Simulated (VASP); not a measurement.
# N2 in VASP: single point with PBEsol

Aim: the single point of N2 with PBEsol.

All numbers are computed with VASP 6.6.1; they aren't measurements. Logs are shortened: lines on timing, memory, paths and dates and some standing lists are left out, and cuts for length are marked.

## Step 1: The cell of the first run

The cell holds a molecule in a box, 2 atoms: a = 10.000 Å, b = 10.500 Å, c = 11.000 Å, α = 90.00°, β = 90.00°, γ = 90.00°.

## Step 2: Single point, PBEsol

Input file INCAR:

```
PREC     = Accurate       # precision mode
ENCUT    = 1000           # plane-wave cutoff, eV
EDIFF    = 1E-6           # SCF threshold, eV
ISMEAR   = 0              # smearing method
SIGMA    = 0.01           # smearing width, eV
LREAL    = False          # projectors in reciprocal space
LASPH    = True           # aspherical terms in the spheres
NELM     = 120            # most SCF steps
ALGO     = Normal         # electronic algorithm
ISIF     = 2              # what is computed and relaxed
LWAVE    = False          # write WAVECAR
LCHARG   = False          # write CHGCAR
GGA      = PS             # functional
NBANDS   = 12             # bands
GGA_COMPAT= False        
NELMDL   = -8
```

Input file KPOINTS:

```
Automatic mesh
0
Gamma
  1 1 1
```

Input file POSCAR:

```
N
1.0
   10.0000000000      0.0000000000      0.0000000000
    0.0000000000     10.5000000000      0.0000000000
    0.0000000000      0.0000000000     11.0000000000
N
2
Direct
    0.5000000000      0.5000000000      0.4500092982
    0.5000000000      0.5000000000      0.5499907018
```

Potentials or basis: VASP PAW PBE potentials, release 64 (N_h).

Command:

```
> cat potpaw_PBE.64/N_h/POTCAR > POTCAR
> mpirun -np 1 vasp_gam > vasp.out
```

OUTCAR:

```text
PREC = Accurate
   ENCUT = 1000
   EDIFF = 1E-6
   ISMEAR = 0
   LREAL = False
   LASPH = True
   NELM = 120
   ISIF = 2
   GGA = PS
   NELMDL = -8

 ion  position               nearest neighbor table
   1  0.500  0.500  0.450-   2 1.10
   2  0.500  0.500  0.550-   1 1.10

  LATTYP: Found a simple orthorhombic cell.
 ALAT       =    10.0000000000
 B/A-ratio  =     1.0500000000
 C/A-ratio  =     1.1000000000

  Lattice vectors:

 A1 = (  10.0000000000,   0.0000000000,   0.0000000000)
 A2 = (   0.0000000000,  10.5000000000,   0.0000000000)
 A3 = (   0.0000000000,   0.0000000000,  11.0000000000)

Analysis of symmetry for initial positions (statically):
=====================================================================
 Subroutine PRICEL returns:
 Original cell was already a primitive cell.

 Routine SETGRP: Setting up the symmetry group for a
 simple orthorhombic supercell.

 Subroutine GETGRP returns: Found  8 space group operations
 (whereof  8 operations were pure point group operations)
 out of a pool of  8 trial point group operations.

The static configuration has the point symmetry D_2h.

Analysis of symmetry for dynamics (positions and initial velocities):
=====================================================================
 Subroutine PRICEL returns:
 Original cell was already a primitive cell.

 Routine SETGRP: Setting up the symmetry group for a
 simple orthorhombic supercell.

 Subroutine GETGRP returns: Found  8 space group operations
 (whereof  8 operations were pure point group operations)
 out of a pool of  8 trial point group operations.

The dynamic configuration has the point symmetry D_2h.

 Subroutine INISYM returns: Found  8 space group operations
 (whereof  8 operations are pure point group operations),
 and found     1 'primitive' translations

----------------------------------------------------------------------------------------

                                     Primitive cell

  volume of cell :    1155.0000

  direct lattice vectors                    reciprocal lattice vectors
    10.000000000  0.000000000  0.000000000     0.100000000  0.000000000  0.000000000
     0.000000000 10.500000000  0.000000000     0.000000000  0.095238095  0.000000000
     0.000000000  0.000000000 11.000000000     0.000000000  0.000000000  0.090909091

  length of vectors
    10.000000000 10.500000000 11.000000000     0.100000000  0.095238095  0.090909091

  position of ions in fractional coordinates (direct lattice)
     0.500000000  0.500000000  0.450009298
     0.500000000  0.500000000  0.549990702

  ion indices of the primitive-cell ions
   primitive index   ion index
                 1           1
                 2           2

----------------------------------------------------------------------------------------

 KPOINTS: Automatic mesh

Automatic generation of k-mesh.
 Grid dimensions read from file:
 generate k-points for:    1    1    1

 Generating k-lattice:

  Cartesian coordinates                     Fractional coordinates (reciprocal lattice)
     0.100000000  0.000000000  0.000000000     1.000000000  0.000000000  0.000000000
     0.000000000  0.095238095  0.000000000     0.000000000  1.000000000  0.000000000
     0.000000000  0.000000000  0.090909091     0.000000000  0.000000000  1.000000000

  Length of vectors
     0.100000000  0.095238095  0.090909091

  Shift w.r.t. Gamma in fractional coordinates (k-lattice)
     0.000000000  0.000000000  0.000000000

 Subroutine IBZKPT returns following result:
 ===========================================

 Found      1 irreducible k-points:

 Following reciprocal coordinates:
            Coordinates               Weight
  0.000000  0.000000  0.000000      1.000000
   k-points           NKPTS =      1   k-points in BZ     NKDIM =      1   number of bands    NBANDS=     12
   number of dos      NEDOS =    301   number of ions     NIONS =      2
   total plane-waves  NPLWV = ******
   dimension x,y,z NGX =   108 NGY =  108 NGZ =  120
   dimension x,y,z NGXF=   216 NGYF=  216 NGZF=  240
   ions per type =               2
   NGX,Y,Z   is equivalent  to a cutoff of  17.95, 17.10, 18.14 a.u.
   NGXF,Y,Z  is equivalent  to a cutoff of  35.91, 34.20, 36.27 a.u.
 SYSTEM =  unknown system
   PREC   = accura    normal or accurate (medium, high low for compatibility)
   ISTART =      0    job   : 0-new  1-cont  2-samecut
   ICHARG =      2    charge: 1-file 2-atom 10-const
   ISPIN  =      1    spin polarized calculation?
   LNONCOLLINEAR =      F non collinear calculations
   LSORBIT =      F    spin-orbit coupling
   LASPH  =      T    aspherical Exc in radial PAW
   ENCUT  = 1000.0 eV  73.50 Ry    8.57 a.u.  25.78 27.07 28.36*2*pi/ulx,y,z
   NELM   =    120;   NELMIN=  2; NELMDL= -8     # of ELM steps
   EDIFF  = 0.1E-05   stopping-criterion for ELM
   LREAL  =      F    real-space projection
   EDIFFG = 0.1E-04   stopping-criterion for IOM
   NSW    =      0    number of steps for IOM
   IBRION =     -1    ionic relax: 0-MD 1-quasi-New 2-CG
   NFREE  =      0    steps in history (QN), initial steepest desc. (CG)
   ISIF   =      2    stress and relaxation
   ISYM   =      2    0-nonsym 1-usesym 2-fastsym
   POTIM  = 0.5000    time-step for ionic-motion
   TEBEG  =    0.0;   TEEND  =   0.0 temperature during run
   PSTRESS=    0.0 pullay stress
   NELECT =      10.0000    total number of electrons
   NUPDOWN=      -1.0000    fix difference up-down
   EMIN   =  10.00;   EMAX   =-10.00  energy-range for DOS
   EFERMI =   0.00;   METHOD = LEGACY
   ISMEAR =     0;   SIGMA  =   0.01  broadening in eV -4-tet -1-fermi 0-gaus
   EFERMI_NEDOS =   21; number of points for ismear=-14 and -15
   IALGO  =     38    algorithm
   IMIX   =      4    mixing-type and parameters
     AMIX     =   0.40;   BMIX     =  1.00
     AMIX_MAG =   1.60;   BMIX_MAG =  1.00
  volume/ion in A,a.u.               =     577.50      3897.16
  Fermi-wavevector in a.u.,A,eV,Ry     =   0.336161  0.635252  1.537517  0.113004
  Thomas-Fermi vector in A             =   1.236311
   LORBIT       =      0    0 simple, 1 ext, 2 COOP (PROOUT), +10 PAW based schemes
   GGA     = PS    functional components
   LHFCALC =     F    Hartree Fock is set to
   AEXX    =    0.0000 exact exchange contribution
   IVDW    =     0    specifies the selected vdW correction
   LEPSILON=     F    determine dielectric tensor
   LRPA    =     F    only Hartree local field effects (RPA)
 non-spin polarized calculation
 Gauss-broadening in eV      SIGMA  =   0.01
  energy-cutoff  :     1000.00
  volume of cell :     1155.00
 maximum number of plane-waves:     41437
 NGX is ok and might be reduce to   108

 number of electron      10.0000000 magnetization

 Free energy of the ion-electron system (eV)
  ---------------------------------------------------
  ext. energy  EPLUGINS =         0.00000000
  ---------------------------------------------------
  free energy    TOTEN  =       -17.23297874 eV

  energy without entropy =      -17.23297874  energy(sigma->0) =      -17.23297874

 E-fermi : -10.0020     XC(G=0):  -0.5092

 val. band max:      -10.0527777988   @ k =   0.0000   0.0000   0.0000
 cond. band min:      -1.8099124234   @ k =   0.0000   0.0000   0.0000
 fundamental gap:      8.2428653754
 Fermi energy:       -10.0020254665

 k-point     1 :       0.0000    0.0000    0.0000
  band No.  band energies     occupation
      1     -28.0298      2.00000
      2     -13.2749      2.00000
      3     -11.4849      2.00000
      4     -11.4849      2.00000
      5     -10.0528      2.00000
      6      -1.8099      0.00000
      7      -1.8097      0.00000
      8      -0.1372      0.00000
      9       1.0259      0.00000
     10       1.0846      0.00000
     11       1.1038      0.00000
     12       1.3035      0.00000

------------------------ aborting loop because EDIFF is reached ----------------------------------------

  FORCE on cell =-STRESS in cart. coord.  units (eV):
  Direction    XX          YY          ZZ          XY          YZ          ZX
  --------------------------------------------------------------------------------------
  -------------------------------------------------------------------------------------
  Total       -0.0122895     -0.0126651      0.2390654      0.0000000      0.0000000      0.0000000
  in kB       -0.0170476     -0.0175685      0.3316236      0.0000000      0.0000000      0.0000000
  external PRESSURE =       0.0990025 kB  Pullay stress =       0.0000000 kB

 VOLUME and BASIS-vectors are now :
 -----------------------------------------------------------------------------
  energy-cutoff  :     1000.00
  volume of cell :     1155.00
      direct lattice vectors                 reciprocal lattice vectors
    10.000000000  0.000000000  0.000000000     0.100000000  0.000000000  0.000000000
     0.000000000 10.500000000  0.000000000     0.000000000  0.095238095  0.000000000
     0.000000000  0.000000000 11.000000000     0.000000000  0.000000000  0.090909091

 POSITION                                       TOTAL-FORCE (eV/Angst)
 -----------------------------------------------------------------------------------
      5.00000      5.25000      4.95010         0.000000      0.000000     -0.228689
      5.00000      5.25000      6.04990         0.000000      0.000000      0.228689
 -----------------------------------------------------------------------------------
    total drift:                                0.000000      0.000000      0.000000

  FREE ENERGIE OF THE ION-ELECTRON SYSTEM (eV)
  ---------------------------------------------------
  free  energy   TOTEN  =       -17.2329787351 eV

  energy  without entropy=      -17.2329787351  energy(sigma->0) =      -17.23297874
```

Wall time 2.3 min (1 thread of AMD EPYC 7R13 (Zen 3), shared host); peak memory 1.7 GiB.

What came out:

```
Free energy                     : -17.2330 eV
Largest force                   : 0.229 eV/Å
Gap between the frontier levels : 8.24 eV
```

Forces on the atoms (eV/Å):
```
N    0.000  0.000 -0.229
N    0.000  0.000  0.229
```

Levels at points of the mesh, in eV from the valence-band top:
| k point | band 2 | band 3 | band 4 | band 5 | band 6 | band 7 | band 8 | band 9 |
| --- | --- | --- | --- | --- | --- | --- | --- | --- |
| (0.00, 0.00, 0.00) | -3.22 | -1.43 | -1.43 | 0.00 | 8.24 | 8.24 | 9.92 | 11.08 |

Caveat: the PAW data sets were made with another functional, which shifts forces and pressure a little.
